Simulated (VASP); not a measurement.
# Sn2Ge (P3m1) in VASP: settings compared

Sn2Ge is run at these levels: PBE, r2SCAN; tasks: single point, relaxation of cell and atoms.

Everything below comes from runs of VASP 6.6.1. Logs are shortened: lines on timing, memory, paths and dates and some standing lists are left out, and cuts for length are marked.

## Step 1: The cell of the first run

The structure is trigonal, space group P3m1 (No. 156). Conventional cell: a = 4.456 Å, b = 4.456 Å, c = 10.830 Å, α = 90.00°, β = 90.00°, γ = 120.00°. Ge (site symmetry 3m) has 4 Sn at 2.65 to 2.70 Å within 3.5 Å. Ge (site symmetry 3m) has 4 Sn at 2.66 to 2.70 Å within 3.5 Å. Within 3.7 Å of Sn (site symmetry 3m) lie 4 Sn at 2.78 to 2.84 Å. Sn (site symmetry 3m) has 4 Ge at 2.66 to 2.70 Å within 3.5 Å. Sn (site symmetry 3m) has 3 Ge at 2.70 Å and 1 Sn at 2.84 Å within 3.6 Å. Sn (site symmetry 3m) has 1 Ge at 2.65 Å and 3 Sn at 2.78 Å within 3.5 Å.

## Step 2: Single point, PBE

Input file INCAR:

```
  PREC = Accurate
  ENCUT = 520
  EDIFF = 1E-7
  ISMEAR = -1
  SIGMA = 0.02
  LREAL = False
  LASPH = True
  NELM = 60
  ALGO = Normal
  ISIF = 2
  LWAVE = False
  LCHARG = False
  GGA = PE
  NBANDS = 51
```

Input file KPOINTS:

```
regular mesh
0
Gamma
  6 6 2
```

Input file POSCAR:

```
Sn2Ge
1.0
    4.4557997908      0.0000000000      0.0000000000
   -2.2278998954      3.8588358131      0.0000000000
    0.0000000000      0.0000000000     10.8302803197
Ge Sn
2 4
Direct
    0.0000000000      0.0000000000     -0.0074855361
    0.6666666667      0.3333333333      0.6717786840
    0.3333333333      0.6666666667      0.3344090057
    0.6666666667      0.3333333333      0.9175818747
    0.3333333333      0.6666666667      0.5964564279
    0.0000000000      0.0000000000      0.2372595438
```

Potentials or basis: VASP PAW PBE potentials, release 64 (Ge_d, Sn_d).

Started as:

```console
$ cat potpaw_PBE.64/Ge_d/POTCAR potpaw_PBE.64/Sn_d/POTCAR > POTCAR
$ mpirun -np 1 vasp_std > vasp.out
```

OUTCAR:

```text
PREC = Accurate
   ENCUT = 520
   EDIFF = 1E-7
   ISMEAR = -1
   LREAL = False
   LASPH = True
   NELM = 60
   ISIF = 2
   GGA = PE

 ion  position               nearest neighbor table
   1  0.000  0.000  0.993-   6 2.65   4 2.70   4 2.70   4 2.70
   2  0.667  0.333  0.672-   4 2.66   5 2.70   5 2.70   5 2.70
   3  0.333  0.667  0.334-   6 2.78   6 2.78   6 2.78   5 2.84
   4  0.667  0.333  0.918-   2 2.66   1 2.70   1 2.70   1 2.70
   5  0.333  0.667  0.596-   2 2.70   2 2.70   2 2.70   3 2.84
   6  0.000  0.000  0.237-   1 2.65   3 2.78   3 2.78   3 2.78

  LATTYP: Found a hexagonal cell.
 ALAT       =     4.4557997908
 C/A-ratio  =     2.4306029957

  Lattice vectors:

 A1 = (   4.4557997908,   0.0000000000,   0.0000000000)
 A2 = (  -2.2278998954,   3.8588358131,   0.0000000000)
 A3 = (   0.0000000000,   0.0000000000,  10.8302803197)

Analysis of symmetry for initial positions (statically):
=====================================================================
 Subroutine PRICEL returns:
 Original cell was already a primitive cell.

 Routine SETGRP: Setting up the symmetry group for a
 hexagonal supercell.

 Subroutine GETGRP returns: Found  6 space group operations
 (whereof  6 operations were pure point group operations)
 out of a pool of 24 trial point group operations.

The static configuration has the point symmetry C_3v.

Analysis of symmetry for dynamics (positions and initial velocities):
=====================================================================
 Subroutine PRICEL returns:
 Original cell was already a primitive cell.

 Routine SETGRP: Setting up the symmetry group for a
 hexagonal supercell.

 Subroutine GETGRP returns: Found  6 space group operations
 (whereof  6 operations were pure point group operations)
 out of a pool of 24 trial point group operations.

The dynamic configuration has the point symmetry C_3v.

 Subroutine INISYM returns: Found  6 space group operations
 (whereof  6 operations are pure point group operations),
 and found     1 'primitive' translations

----------------------------------------------------------------------------------------

                                     Primitive cell

  volume of cell :     186.2180

  direct lattice vectors                    reciprocal lattice vectors
     4.455799791  0.000000000  0.000000000     0.224426601  0.129572758  0.000000000
    -2.227899895  3.858835813  0.000000000     0.000000000  0.259145517  0.000000000
     0.000000000  0.000000000 10.830280320     0.000000000  0.000000000  0.092333713

  length of vectors
     4.455799791  4.455799791 10.830280320     0.259145517  0.259145517  0.092333713

  position of ions in fractional coordinates (direct lattice)
     0.000000000  0.000000000  0.992514464
     0.666666667  0.333333333  0.671778684
     0.333333333  0.666666667  0.334409006
     0.666666667  0.333333333  0.917581875
     0.333333333  0.666666667  0.596456428
     0.000000000  0.000000000  0.237259544

  ion indices of the primitive-cell ions
   primitive index   ion index
                 1           1
                 2           2
                 3           3
                 4           4
                 5           5
                 6           6

----------------------------------------------------------------------------------------

 KPOINTS: regular mesh

Automatic generation of k-mesh.
 Grid dimensions read from file:
 generate k-points for:    6    6    2

 Generating k-lattice:

  Cartesian coordinates                     Fractional coordinates (reciprocal lattice)
     0.037404433  0.021595460  0.000000000     0.166666667  0.000000000  0.000000000
     0.000000000  0.043190919  0.000000000     0.000000000  0.166666667  0.000000000
     0.000000000  0.000000000  0.046166857     0.000000000  0.000000000  0.500000000

  Length of vectors
     0.043190919  0.043190919  0.046166857

  Shift w.r.t. Gamma in fractional coordinates (k-lattice)
     0.000000000  0.000000000  0.000000000

 Subroutine IBZKPT returns following result:
 ===========================================

 Found     14 irreducible k-points:

 Following reciprocal coordinates:
            Coordinates               Weight
  0.000000  0.000000  0.000000      1.000000
  0.166667 -0.000000  0.000000      6.000000
  0.333333  0.000000  0.000000      6.000000
  0.500000 -0.000000  0.000000      3.000000
  0.166667  0.166667  0.000000      6.000000
  0.333333  0.166667  0.000000     12.000000
  0.333333  0.333333  0.000000      2.000000
  0.000000  0.000000  0.500000      1.000000
  0.166667 -0.000000  0.500000      6.000000
  0.333333  0.000000  0.500000      6.000000
  0.500000 -0.000000  0.500000      3.000000
  0.166667  0.166667  0.500000      6.000000
  0.333333  0.166667  0.500000     12.000000
  0.333333  0.333333  0.500000      2.000000
   k-points           NKPTS =     14   k-points in BZ     NKDIM =     14   number of bands    NBANDS=     51
   number of dos      NEDOS =    301   number of ions     NIONS =      6
   total plane-waves  NPLWV = 108864
   dimension x,y,z NGX =    36 NGY =   36 NGZ =   84
   dimension x,y,z NGXF=    72 NGYF=   72 NGZF=  168
   ions per type =               2   4
   NGX,Y,Z   is equivalent  to a cutoff of  13.43, 13.43, 12.89 a.u.
   NGXF,Y,Z  is equivalent  to a cutoff of  26.86, 26.86, 25.79 a.u.
 SYSTEM =  unknown system
   PREC   = accura    normal or accurate (medium, high low for compatibility)
   ISTART =      0    job   : 0-new  1-cont  2-samecut
   ICHARG =      2    charge: 1-file 2-atom 10-const
   ISPIN  =      1    spin polarized calculation?
   LNONCOLLINEAR =      F non collinear calculations
   LSORBIT =      F    spin-orbit coupling
   LASPH  =      T    aspherical Exc in radial PAW
   ENCUT  =  520.0 eV  38.22 Ry    6.18 a.u.   8.28  8.28 20.14*2*pi/ulx,y,z
   NELM   =     60;   NELMIN=  2; NELMDL= -5     # of ELM steps
   EDIFF  = 0.1E-06   stopping-criterion for ELM
   LREAL  =      F    real-space projection
   EDIFFG = 0.1E-05   stopping-criterion for IOM
   NSW    =      0    number of steps for IOM
   IBRION =     -1    ionic relax: 0-MD 1-quasi-New 2-CG
   NFREE  =      0    steps in history (QN), initial steepest desc. (CG)
   ISIF   =      2    stress and relaxation
   ISYM   =      2    0-nonsym 1-usesym 2-fastsym
   POTIM  = 0.5000    time-step for ionic-motion
   TEBEG  =    0.0;   TEEND  =   0.0 temperature during run
   PSTRESS=    0.0 pullay stress
   NELECT =      84.0000    total number of electrons
   NUPDOWN=      -1.0000    fix difference up-down
   EMIN   =  10.00;   EMAX   =-10.00  energy-range for DOS
   EFERMI =   0.00;   METHOD = LEGACY
   ISMEAR =    -1;   SIGMA  =   0.02  broadening in eV -4-tet -1-fermi 0-gaus
   EFERMI_NEDOS =   21; number of points for ismear=-14 and -15
   IALGO  =     38    algorithm
   IMIX   =      4    mixing-type and parameters
     AMIX     =   0.40;   BMIX     =  1.00
     AMIX_MAG =   1.60;   BMIX_MAG =  1.00
  volume/ion in A,a.u.               =      31.04       209.44
  Fermi-wavevector in a.u.,A,eV,Ry     =   1.255531  2.372609 21.447647  1.576358
  Thomas-Fermi vector in A             =   2.389283
   LORBIT       =      0    0 simple, 1 ext, 2 COOP (PROOUT), +10 PAW based schemes
   GGA     = PE    functional components
   LHFCALC =     F    Hartree Fock is set to
   AEXX    =    0.0000 exact exchange contribution
   IVDW    =     0    specifies the selected vdW correction
   LEPSILON=     F    determine dielectric tensor
   LRPA    =     F    only Hartree local field effects (RPA)
 non-spin polarized calculation
  energy-cutoff  :      520.00
  volume of cell :      186.22
 maximum number of plane-waves:      5036
 NGX is ok and might be reduce to    36
   NGX = 17   NGY = 17   NGZ = 41

 number of electron      84.0000025 magnetization

 Free energy of the ion-electron system (eV)
  ---------------------------------------------------
  ext. energy  EPLUGINS =         0.00000000
  ---------------------------------------------------
  free energy    TOTEN  =       -24.11451449 eV

  energy without entropy =      -24.11292506  energy(sigma->0) =      -24.11371978

 E-fermi :   5.1479     XC(G=0):  -9.0532

 val. band max:        5.1338499601   @ k =   0.0000   0.0000   0.5000
 cond. band min:       5.1730377700   @ k =   0.5000  -0.0000   0.5000
 fundamental gap:      0.0391878100
 Fermi energy:         5.1478536007

 k-point     1 :       0.0000    0.0000    0.0000
  band No.  band energies     occupation
      1     -19.3860      2.00000
      2     -19.3806      2.00000
      3     -19.3806      2.00000
      4     -19.3712      2.00000
      5     -19.3712      2.00000
      6     -19.3677      2.00000
[... 43 lines left out ...]
     50       8.4814      0.00000
     51       8.7172      0.00000

 k-point     2 :       0.1667   -0.0000    0.0000
  band No.  band energies     occupation
      1     -19.3863      2.00000
      2     -19.3809      2.00000
      3     -19.3808      2.00000
      4     -19.3715      2.00000
      5     -19.3714      2.00000
      6     -19.3678      2.00000
[... 43 lines left out ...]
     50       8.9067      0.00000
     51       8.9877      0.00000

 k-point     3 :       0.3333    0.0000    0.0000
  band No.  band energies     occupation
      1     -19.3866      2.00000
      2     -19.3812      2.00000
      3     -19.3811      2.00000
      4     -19.3717      2.00000
      5     -19.3716      2.00000
      6     -19.3682      2.00000
[... 43 lines left out ...]
     50       9.6599      0.00000
     51       9.9342      0.00000
[... 487 lines left out ...]
 k-point    13 :       0.3333    0.1667    0.5000
  band No.  band energies     occupation
      1     -19.3867      2.00000
      2     -19.3825      2.00000
      3     -19.3802      2.00000
      4     -19.3733      2.00000
      5     -19.3702      2.00000
      6     -19.3683      2.00000
[... 43 lines left out ...]
     50       9.6848      0.00000
     51       9.9609      0.00000

 k-point    14 :       0.3333    0.3333    0.5000
  band No.  band energies     occupation
      1     -19.3868      2.00000
      2     -19.3833      2.00000
      3     -19.3797      2.00000
      4     -19.3741      2.00000
      5     -19.3695      2.00000
      6     -19.3684      2.00000
[... 43 lines left out ...]
     50       9.7724      0.00000
     51      10.3727      0.00000

------------------------ aborting loop because EDIFF is reached ----------------------------------------

  FORCE on cell =-STRESS in cart. coord.  units (eV):
  Direction    XX          YY          ZZ          XY          YZ          ZX
  --------------------------------------------------------------------------------------
  -------------------------------------------------------------------------------------
  Total        2.0791189      2.0791189      2.2091003     -0.0000000      0.0000000      0.0000000
  in kB       17.8882660     17.8882660     19.0065965     -0.0000000      0.0000000      0.0000000
  external PRESSURE =      18.2610428 kB  Pullay stress =       0.0000000 kB

 VOLUME and BASIS-vectors are now :
 -----------------------------------------------------------------------------
  energy-cutoff  :      520.00
  volume of cell :      186.22
      direct lattice vectors                 reciprocal lattice vectors
     4.455799791  0.000000000  0.000000000     0.224426601  0.129572758  0.000000000
    -2.227899895  3.858835813  0.000000000     0.000000000  0.259145517  0.000000000
     0.000000000  0.000000000 10.830280320     0.000000000  0.000000000  0.092333713

 POSITION                                       TOTAL-FORCE (eV/Angst)
 -----------------------------------------------------------------------------------
      0.00000      0.00000     10.74921         0.000000      0.000000     -0.033576
      2.22790      1.28628      7.27555        -0.000000      0.000000     -0.049547
     -0.00000      2.57256      3.62174        -0.000000      0.000000      0.067554
      2.22790      1.28628      9.93767        -0.000000      0.000000      0.038345
     -0.00000      2.57256      6.45979         0.000000     -0.000000      0.019000
      0.00000      0.00000      2.56959        -0.000000      0.000000     -0.041777
 -----------------------------------------------------------------------------------
    total drift:                               -0.000000      0.000001      0.002593

  FREE ENERGIE OF THE ION-ELECTRON SYSTEM (eV)
  ---------------------------------------------------
  free  energy   TOTEN  =       -24.1145144949 eV

  energy  without entropy=      -24.1129250590  energy(sigma->0) =      -24.11371978
```

Wall time 4.9 min (1 thread of Intel Xeon 8259CL, shared host); peak memory 0.37 GiB.

Results:

- Free energy: -24.1145 eV
- Pressure: 1.8 GPa
- Largest force: 0.068 eV/Å
- Band gap on the k mesh: zero (bands 42 and 43 overlap by 0.20 eV)

Forces on the atoms (eV/Å):
```
Ge   0.000  0.000 -0.034
Ge   0.000  0.000 -0.050
Sn   0.000  0.000  0.068
Sn   0.000  0.000  0.038
Sn   0.000  0.000  0.019
Sn   0.000  0.000 -0.042
```

Caveat: semilocal functionals underestimate gaps, so a narrow gap can read as zero; spin-orbit coupling is left out, which moves the levels of the heavy elements.

## Step 3: Single point, PBE

This run uses another cell than the first one, of 32.35 Å³/atom.

Input file INCAR:

```
SYSTEM = Sn2Ge
ALGO     = Normal         ! electronic algorithm
EDIFF    = 1E-6           ! SCF threshold, eV
ENCUT    = 520            ! plane-wave cutoff, eV
GGA      = PE             ! functional
ISIF     = 2              ! what is computed and relaxed
ISMEAR   = -1             ! smearing method
LASPH    = .True.         ! aspherical terms in the spheres
LCHARG   = .False.        ! write CHGCAR
LREAL    = .False.        ! projectors in reciprocal space
LWAVE    = .False.        ! write WAVECAR
NBANDS   = 51             ! bands
NELM     = 100            ! most SCF steps
PREC     = Accurate       ! precision mode
SIGMA    = 0.02           ! smearing width, eV
```

Input file KPOINTS:

```
k-points
0
Gamma
  6 6 2
  0 0 0
```

Input file POSCAR:

```
Sn2Ge
1.0
    4.5093490341      0.0000000000      0.0000000000
   -2.2546745170      3.9052108181      0.0000000000
    0.0000000000      0.0000000000     11.0229725538
Ge Sn
2 4
Direct
    0.0000000000      0.0000000000     -0.0075369960
    0.6666666667      0.3333333333      0.6718879532
    0.3333333333      0.6666666667      0.3354410065
    0.6666666667      0.3333333333      0.9171526550
    0.3333333333      0.6666666667      0.5967751537
    0.0000000000      0.0000000000      0.2362802276
```

Potentials or basis: VASP PAW PBE potentials, release 64 (Ge_d, Sn_d).

Started as:

```console
$ cat potpaw_PBE.64/Ge_d/POTCAR potpaw_PBE.64/Sn_d/POTCAR > POTCAR
$ mpirun -np 1 vasp_std > vasp.out
```

Wall time 4.3 min (1 thread of Intel Xeon 8259CL, shared host); peak memory 0.37 GiB.

Results (log left out):

* Free energy: -24.1603 eV
* Pressure: 0.0 GPa
* Band gap on the k mesh: zero (bands 42 and 43 overlap by 0.23 eV)

Levels at points of the mesh, in eV from the Fermi level:
```tsv
k point	band 38	band 39	band 40	band 41	band 42	band 43	band 44	band 45	band 46	band 47
(0.00, 0.00, 0.00)	-0.97	-0.64	-0.64	-0.28	0.22	0.32	0.32	0.76	2.43	2.43
(0.50, 0.00, 0.00)	-2.32	-2.28	-2.22	-1.51	-1.17	0.83	1.11	1.23	1.64	3.25
(0.00, 0.00, 0.50)	-1.05	-0.42	-0.42	-0.24	0.08	0.08	0.15	1.24	2.92	2.92
(0.50, 0.00, 0.50)	-2.71	-2.19	-1.88	-0.94	-0.88	-0.01	0.99	1.43	2.39	2.57
```

Caveat: semilocal functionals underestimate gaps, so a narrow gap can read as zero; spin-orbit coupling is left out, which moves the levels of the heavy elements.

(Part 1 of 2 ends here.)
